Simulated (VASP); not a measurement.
KMgF3, 5 atoms in the cell. The structure is cubic, space group Pm-3m (No. 221). The conventional cell has a = 4.054 Å, b = 4.054 Å, c = 4.054 Å, α = 90.00°, β = 90.00°, γ = 90.00°. K (site symmetry m-3m) has 12 F at 2.87 Å and 8 Mg at 3.51 Å within 3.8 Å. Within 2.7 Å of Mg (site symmetry m-3m) lie 6 F at 2.03 Å. Within 2.7 Å of F (site symmetry 4/mmm) lie 2 Mg at 2.03 Å. 

```yaml
Program: VASP 6.6.1
Task: relaxation of cell and atoms
Functional: LDA
Potentials_or_basis: VASP PAW LDA potentials, release 64 (K_sv, Mg, F)
Cutoff: 600 eV
k_mesh: 6 × 6 × 6
Occupations: fermi-dirac, width 0.02 eV
Spin: no spin polarisation
Dipole_correction: no
Further_INCAR_settings: ALGO = Normal; EDIFF = 1e-06; IBRION = 2; EDIFFG = -0.005; NSW = 80; ISIF = 3
```

Potentials or basis: VASP PAW LDA potentials, release 64 (K_sv, Mg, F).

Command:

```sh
$ cat potpaw_LDA.64/K_sv/POTCAR potpaw_LDA.64/Mg/POTCAR potpaw_LDA.64/F/POTCAR > POTCAR
$ mpirun -np 1 vasp_std > vasp.out
```

Hardware: 1 thread of Intel(R) Xeon(R) Platinum 8259CL CPU @ 2.50GHz (Skylake/Cascade Lake), with other jobs on the host.

Estimate the wall time of this run.

It took 54 s on 1 thread of Intel(R) Xeon(R) Platinum 8259CL CPU @ 2.50GHz (Skylake/Cascade Lake), with other jobs on the host, peak memory 0.18 GiB. Counts: scf iterations 40, k points 20, ion steps 5.
